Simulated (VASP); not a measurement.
# Mo (Im-3m) in VASP: a series of runs

Mo is run at these levels: LDA; tasks: single point.

Everything below comes from runs of VASP 6.6.1. Logs are shortened: lines on timing, memory, paths and dates and some standing lists are left out, and cuts for length are marked.

## 1. The cell of the first run

Symmetry: Im-3m, No. 229, cubic system. The conventional cell has a = 2.789 Å, b = 2.789 Å, c = 2.789 Å, α = 90.00°, β = 90.00°, γ = 90.00°. Mo (site symmetry m-3m) has 14 Mo at 2.42 to 2.79 Å within 3.2 Å.

## 2. Single point, LDA (10.84 Å³/atom)

File INCAR:

```
ALGO = Normal
EDIFF = 1E-6
ENCUT = 500
GGA_COMPAT = F
ISIF = 2
ISMEAR = -1
LASPH = T
LCHARG = T
LELF = T
LREAL = F
LVHAR = T
LWAVE = F
NBANDS = 13
NELM = 120
PREC = Accurate
SIGMA = 0.1
```

File KPOINTS:

```
k-points
0
Gamma
  19 19 19
```

File POSCAR:

```
Mo
1.0
   -1.3943026352      1.3943026352      1.3943026352
    1.3943026352     -1.3943026352      1.3943026352
    1.3943026352      1.3943026352     -1.3943026352
Mo
1
Direct
    0.0000000000      0.0000000000      0.0000000000
```

Potentials or basis: VASP PAW LDA potentials, release 64 (Mo_sv).

Launch:

```console
> cat potpaw_LDA.64/Mo_sv/POTCAR > POTCAR
> mpirun -np 1 vasp_std > vasp.out
```

OUTCAR:

```text
EDIFF = 1E-6
   ENCUT = 500
   ISIF = 2
   ISMEAR = -1
   LASPH = T
   LREAL = F
   NELM = 120
   PREC = Accurate

 ion  position               nearest neighbor table
   1  0.000  0.000  0.000-

  LATTYP: Found a body centered cubic cell.
 ALAT       =     2.7886052704

  Lattice vectors:

 A1 = (  -1.3943026352,   1.3943026352,   1.3943026352)
 A2 = (   1.3943026352,  -1.3943026352,   1.3943026352)
 A3 = (   1.3943026352,   1.3943026352,  -1.3943026352)

Analysis of symmetry for initial positions (statically):
=====================================================================
 Subroutine PRICEL returns:
 Original cell was already a primitive cell.

 Routine SETGRP: Setting up the symmetry group for a
 body centered cubic supercell.

 Subroutine GETGRP returns: Found 48 space group operations
 (whereof 48 operations were pure point group operations)
 out of a pool of 48 trial point group operations.

The static configuration has the point symmetry O_h .

Analysis of symmetry for dynamics (positions and initial velocities):
=====================================================================
 Subroutine PRICEL returns:
 Original cell was already a primitive cell.

 Routine SETGRP: Setting up the symmetry group for a
 body centered cubic supercell.

 Subroutine GETGRP returns: Found 48 space group operations
 (whereof 48 operations were pure point group operations)
 out of a pool of 48 trial point group operations.

The dynamic configuration has the point symmetry O_h .

 Subroutine INISYM returns: Found 48 space group operations
 (whereof 48 operations are pure point group operations),
 and found     1 'primitive' translations

----------------------------------------------------------------------------------------

                                     Primitive cell

  volume of cell :      10.8425

  direct lattice vectors                    reciprocal lattice vectors
    -1.394302635  1.394302635  1.394302635     0.000000000  0.358602205  0.358602205
     1.394302635 -1.394302635  1.394302635     0.358602205  0.000000000  0.358602205
     1.394302635  1.394302635 -1.394302635     0.358602205  0.358602205  0.000000000

  length of vectors
     2.415003005  2.415003005  2.415003005     0.507140102  0.507140102  0.507140102

  position of ions in fractional coordinates (direct lattice)
     0.000000000  0.000000000  0.000000000

  ion indices of the primitive-cell ions
   primitive index   ion index
                 1           1

----------------------------------------------------------------------------------------

 KPOINTS: k-points

Automatic generation of k-mesh.
 Grid dimensions read from file:
 generate k-points for:   19   19   19

 Generating k-lattice:

  Cartesian coordinates                     Fractional coordinates (reciprocal lattice)
     0.000000000  0.018873800  0.018873800     0.052631579  0.000000000  0.000000000
     0.018873800  0.000000000  0.018873800     0.000000000  0.052631579  0.000000000
     0.018873800  0.018873800  0.000000000     0.000000000  0.000000000  0.052631579

  Length of vectors
     0.026691584  0.026691584  0.026691584

  Shift w.r.t. Gamma in fractional coordinates (k-lattice)
     0.000000000  0.000000000  0.000000000

 Subroutine IBZKPT returns following result:
 ===========================================

 Found    220 irreducible k-points:

 Following reciprocal coordinates:
            Coordinates               Weight
  0.000000  0.000000  0.000000      1.000000
  0.052632  0.000000  0.000000     12.000000
  0.105263  0.000000  0.000000     12.000000
  0.157895  0.000000  0.000000     12.000000
  0.210526  0.000000  0.000000     12.000000
  0.263158  0.000000  0.000000     12.000000
[... 16 lines left out ...]
  0.263158  0.105263  0.000000     48.000000
  0.315789  0.105263 -0.000000     48.000000
 [... further k-points ...]
   k-points           NKPTS =    220   k-points in BZ     NKDIM =    220   number of bands    NBANDS=     13
   number of dos      NEDOS =    301   number of ions     NIONS =      1
   total plane-waves  NPLWV =   5832
   dimension x,y,z NGX =    18 NGY =   18 NGZ =   18
   dimension x,y,z NGXF=    36 NGYF=   36 NGZF=   36
   ions per type =               1
   NGX,Y,Z   is equivalent  to a cutoff of  12.39, 12.39, 12.39 a.u.
   NGXF,Y,Z  is equivalent  to a cutoff of  24.78, 24.78, 24.78 a.u.
 SYSTEM =  unknown system
   PREC   = accura    normal or accurate (medium, high low for compatibility)
   ISTART =      0    job   : 0-new  1-cont  2-samecut
   ICHARG =      2    charge: 1-file 2-atom 10-const
   ISPIN  =      1    spin polarized calculation?
   LNONCOLLINEAR =      F non collinear calculations
   LSORBIT =      F    spin-orbit coupling
   LASPH  =      T    aspherical Exc in radial PAW
   ENCUT  =  500.0 eV  36.75 Ry    6.06 a.u.   4.40  4.40  4.40*2*pi/ulx,y,z
   NELM   =    120;   NELMIN=  2; NELMDL= -5     # of ELM steps
   EDIFF  = 0.1E-05   stopping-criterion for ELM
   LREAL  =      F    real-space projection
   EDIFFG = 0.1E-04   stopping-criterion for IOM
   NSW    =      0    number of steps for IOM
   IBRION =     -1    ionic relax: 0-MD 1-quasi-New 2-CG
   NFREE  =      0    steps in history (QN), initial steepest desc. (CG)
   ISIF   =      2    stress and relaxation
   ISYM   =      2    0-nonsym 1-usesym 2-fastsym
   POTIM  = 0.5000    time-step for ionic-motion
   TEBEG  =    0.0;   TEEND  =   0.0 temperature during run
   PSTRESS=    0.0 pullay stress
   NELECT =      14.0000    total number of electrons
   NUPDOWN=      -1.0000    fix difference up-down
   EMIN   =  10.00;   EMAX   =-10.00  energy-range for DOS
   EFERMI =   0.00;   METHOD = LEGACY
   ISMEAR =    -1;   SIGMA  =   0.10  broadening in eV -4-tet -1-fermi 0-gaus
   EFERMI_NEDOS =   21; number of points for ismear=-14 and -15
   IALGO  =     38    algorithm
   IMIX   =      4    mixing-type and parameters
     AMIX     =   0.40;   BMIX     =  1.00
     AMIX_MAG =   1.60;   BMIX_MAG =  1.00
  volume/ion in A,a.u.               =      10.84        73.17
  Fermi-wavevector in a.u.,A,eV,Ry     =   1.782682  3.368780 43.238688  3.177954
  Thomas-Fermi vector in A             =   2.847022
   LORBIT       =      0    0 simple, 1 ext, 2 COOP (PROOUT), +10 PAW based schemes
   GGA     = CA    functional components
   LHFCALC =     F    Hartree Fock is set to
   AEXX    =    0.0000 exact exchange contribution
   IVDW    =     0    specifies the selected vdW correction
   LEPSILON=     F    determine dielectric tensor
   LRPA    =     F    only Hartree local field effects (RPA)
 non-spin polarized calculation
  energy-cutoff  :      500.00
  volume of cell :       10.84
 maximum number of plane-waves:       285
 NGX is ok and might be reduce to    18

 number of electron      13.9999996 magnetization

 Free energy of the ion-electron system (eV)
  ---------------------------------------------------
  ext. energy  EPLUGINS =         0.00000000
  ---------------------------------------------------
  free energy    TOTEN  =       -10.22030068 eV

  energy without entropy =      -10.19824135  energy(sigma->0) =      -10.20927102

 E-fermi :  19.4886     XC(G=0): -15.7577

 val. band max:       19.4809892039   @ k =   0.1053   0.1053   0.0000
 cond. band min:      19.4892726284   @ k =  -0.3158   0.3684   0.1579
 fundamental gap:      0.0082834246
 Fermi energy:        19.4886039014

 k-point     1 :       0.0000    0.0000    0.0000
  band No.  band energies     occupation
      1     -42.2318      2.00000
      2     -14.0545      2.00000
      3     -14.0545      2.00000
      4     -14.0545      2.00000
      5      11.5890      2.00000
      6      17.0066      2.00000
      7      17.0066      2.00000
      8      17.0066      2.00000
      9      21.6033      0.00000
     10      21.6033      0.00000
     11      34.3385      0.00000
     12      34.3385      0.00000
     13      34.3385      0.00000

 k-point     2 :       0.0526    0.0000    0.0000
  band No.  band energies     occupation
      1     -42.2052      2.00000
      2     -14.1817      2.00000
      3     -14.0916      2.00000
      4     -14.0567      2.00000
      5      11.7824      2.00000
      6      16.8823      2.00000
      7      16.9880      2.00000
      8      17.1958      2.00000
      9      21.3822      0.00000
     10      21.5962      0.00000
     11      34.5177      0.00000
     12      34.6562      0.00000
     13      34.8757      0.00000

 k-point     3 :       0.1053    0.0000    0.0000
  band No.  band energies     occupation
      1     -42.1272      2.00000
      2     -14.5424      2.00000
      3     -14.1976      2.00000
      4     -14.0631      2.00000
      5      12.3057      2.00000
      6      16.5404      2.00000
      7      16.9219      2.00000
      8      17.7557      2.00000
      9      20.9223      0.00000
     10      21.5884      0.00000
     11      34.9997      0.00000
     12      35.5785      0.00000
     13      36.2817      0.00000

 k-point     4 :       0.1579    0.0000    0.0000
  band No.  band energies     occupation
      1     -42.0046      2.00000
      2     -15.0817      2.00000
      3     -14.3581      2.00000
      4     -14.0731      2.00000
      5      12.9499      2.00000
      6      16.0549      2.00000
      7      16.8691      2.00000
      8      18.6630      1.99948
      9      20.6010      0.00003
     10      21.6116      0.00000
     11      35.5921      0.00000
     12      37.0282      0.00000
     13      38.0802      0.00000

 k-point     5 :       0.2105    0.0000    0.0000
  band No.  band energies     occupation
      1     -41.8486      2.00000
      2     -15.7263      2.00000
      3     -14.5526      2.00000
      4     -14.0857      2.00000
      5      13.2902      2.00000
      6      15.5090      2.00000
      7      17.1735      2.00000
      8      19.8794      0.03936
      9      20.6205      0.00002
     10      21.7002      0.00000
     11      35.9074      0.00000
     12      38.9170      0.00000
     13      39.5910      0.00000
[... 257 lines left out ...]
 k-point    22 :       0.2105    0.1053   -0.0000
  band No.  band energies     occupation
      1     -41.6199      2.00000
      2     -16.4935      2.00000
      3     -14.8147      2.00000
      4     -14.2502      2.00000
      5      13.5714      2.00000
      6      15.0881      2.00000
      7      17.0845      2.00000
      8      20.3289      0.00045
      9      22.3796      0.00000
     10      22.6904      0.00000
     11      36.2898      0.00000
     12      39.0816      0.00000
     13      41.0331      0.00000

 k-point    23 :       0.2632    0.1053    0.0000
  band No.  band energies     occupation
      1     -41.4536      2.00000
      2     -17.0428      2.00000
      3     -15.0495      2.00000
      4     -14.2720      2.00000
      5      13.0695      2.00000
      6      14.6519      2.00000
      7      18.2026      1.99999
      8      20.8299      0.00000
      9      22.7912      0.00000
     10      24.3529      0.00000
     11      35.2486      0.00000
     12      39.1896      0.00000
     13      42.4886      0.00000

 k-point    24 :       0.3158    0.1053   -0.0000
  band No.  band energies     occupation
      1     -41.3063      2.00000
      2     -17.5067      2.00000
      3     -15.2493      2.00000
      4     -14.2896      2.00000
      5      12.5639      2.00000
      6      14.3187      2.00000
      7      19.2770      1.78487
      8      21.4619      0.00000
      9      23.1517      0.00000
     10      26.0979      0.00000
     11      34.2151      0.00000
     12      38.5895      0.00000
     13      44.0323      0.00000

 [... further k-points ...]

------------------------ aborting loop because EDIFF is reached ----------------------------------------

  FORCE on cell =-STRESS in cart. coord.  units (eV):
  Direction    XX          YY          ZZ          XY          YZ          ZX
  --------------------------------------------------------------------------------------
  -------------------------------------------------------------------------------------
  Total       12.7436425     12.7436425     12.7436425     -0.0000000      0.0000000      0.0000000
  in kB     1883.0984491   1883.0984491   1883.0984491     -0.0000000      0.0000000      0.0000000
  external PRESSURE =    1883.0984491 kB  Pullay stress =       0.0000000 kB

 VOLUME and BASIS-vectors are now :
 -----------------------------------------------------------------------------
  energy-cutoff  :      500.00
  volume of cell :       10.84
      direct lattice vectors                 reciprocal lattice vectors
    -1.394302635  1.394302635  1.394302635     0.000000000  0.358602205  0.358602205
     1.394302635 -1.394302635  1.394302635     0.358602205  0.000000000  0.358602205
     1.394302635  1.394302635 -1.394302635     0.358602205  0.358602205  0.000000000

 POSITION                                       TOTAL-FORCE (eV/Angst)
 -----------------------------------------------------------------------------------
      0.00000      0.00000      0.00000         0.000000      0.000000      0.000000
 -----------------------------------------------------------------------------------
    total drift:                                0.000000      0.000000      0.000000

  FREE ENERGIE OF THE ION-ELECTRON SYSTEM (eV)
  ---------------------------------------------------
  free  energy   TOTEN  =       -10.2203006830 eV

  energy  without entropy=      -10.1982413493  energy(sigma->0) =      -10.20927102
```

Wall time 23 s (1 thread of Intel Xeon (Emerald Rapids), shared host); peak memory 0.14 GiB.

What came out:

| Property | Result |
| --- | --- |
| Free energy | -10.2203 eV |
| Pressure | 188.3 GPa |
| Band gap on the k mesh | zero (bands 7 and 8 overlap by 8.54 eV) |

Levels at points of the mesh, in eV from the Fermi level:
| k point | band 4 | band 5 | band 6 | band 7 | band 8 | band 9 | band 10 | band 11 |
| --- | --- | --- | --- | --- | --- | --- | --- | --- |
| (0.00, 0.00, 0.00) | -33.54 | -7.90 | -2.48 | -2.48 | -2.48 | 2.11 | 2.11 | 14.85 |

Caveat: the cell stands under pressure.

## 3. Single point, LDA

This run uses another cell than the first one, of 15.06 Å³/atom.

File INCAR:

```
SYSTEM = Mo
PREC = Accurate ; ENCUT = 500
EDIFF = 1E-6 ; ISMEAR = -1
SIGMA = 0.1 ; LREAL = .FALSE.
LASPH = .TRUE. ; NELM = 120
ALGO = Normal ; ISIF = 2
LWAVE = .FALSE. ; LCHARG = .TRUE.
LELF = .TRUE. ; LVHAR = .TRUE.
NBANDS = 13 ; GGA_COMPAT = .FALSE.
```

File KPOINTS:

```
Automatic mesh
0
G
  19 19 19
  0 0 0
```

File POSCAR:

```
Mo
1.0
   -1.5556535439      1.5556535439      1.5556535439
    1.5556535439     -1.5556535439      1.5556535439
    1.5556535439      1.5556535439     -1.5556535439
Mo
1
Direct
    0.0000000000      0.0000000000      0.0000000000
```

Potentials or basis: VASP PAW LDA potentials, release 64 (Mo_sv).

Launch:

```console
> cat potpaw_LDA.64/Mo_sv/POTCAR > POTCAR
> mpirun -np 1 vasp_std > vasp.out
```

Wall time 29 s (1 thread of Intel Xeon 8481C, shared host); peak memory 0.15 GiB.

The run converged. Its results:

```yaml
Free_energy: -12.1411 eV
Pressure: 1.2 GPa
Band_gap_on_the_k_mesh: zero (bands 7 and 8 overlap by 5.48 eV)
```

Levels at points of the mesh, in eV from the Fermi level:
```
           k point  band 4  band 5  band 6  band 7  band 8  band 9  band 10  band 11
(0.00, 0.00, 0.00)  -34.30   -7.35   -1.46   -1.46   -1.46    1.69     1.69    14.87
```

## 4. Single point, LDA (8.28 Å³/atom)

This run uses another cell than the first one, of 8.28 Å³/atom.

File INCAR:

```
  ALGO = Normal
  EDIFF = 1E-6
  ENCUT = 500
  GGA = CA
  GGA_COMPAT = F
  ISIF = 2
  ISMEAR = -1
  LASPH = T
  LCHARG = F
  LREAL = F
  LWAVE = F
  NBANDS = 13
  NELM = 120
  PREC = Accurate
  SIGMA = 0.1
```

File KPOINTS:

```
k-points
0
Gamma
  19 19 19
```

File POSCAR:

```
Mo
1.0
   -1.2745800382      1.2745800382      1.2745800382
    1.2745800382     -1.2745800382      1.2745800382
    1.2745800382      1.2745800382     -1.2745800382
Mo
1
Direct
    0.0000000000      0.0000000000      0.0000000000
```

Launch:

```console
> cat potpaw_LDA.64/Mo_sv/POTCAR > POTCAR
> mpirun -np 1 vasp_std > vasp.out
```

Run time: 15 s. Hardware: 1 thread of Intel Xeon (Emerald Rapids), shared host; peak memory 0.13 GiB.

It converged, with:

* Free energy: -4.6846 eV
* Pressure: 568.3 GPa
* Band gap on the k mesh: zero (bands 7 and 8 overlap by 11.99 eV)

Levels at points of the mesh, in eV from the Fermi level:
```
           k point  band 4  band 5  band 6  band 7  band 8  band 9  band 10  band 11
(0.00, 0.00, 0.00)  -32.88   -6.98   -3.91   -3.91   -3.91    2.11     2.11    14.12
```

Caveat: the cell stands under pressure.

## 5. Overview

| cell | gap on the mesh (eV) | pressure (GPa) |
| --- | --- | --- |
| a = 2.415 Å, angles 109.5°, 1 atom | none | 188.3 |
| a = 2.694 Å, angles 109.5°, 1 atom | none | 1.2 |
| a = 2.208 Å, angles 109.5°, 1 atom | none | 568.3 |

Alike in all rows: task single point; level LDA; potentials or basis VASP PAW LDA potentials, release 64 (Mo_sv); no spin polarisation; k mesh 19 × 19 × 19; cutoff (eV) 500; smearing fermi-dirac 0.1 eV.

Caveats: the cell stands under pressure (at least some runs).

Absolute energies hang on the potentials; compare differences alone.

The gap in the log of VASP goes by the Fermi energy; the results here count the filled bands.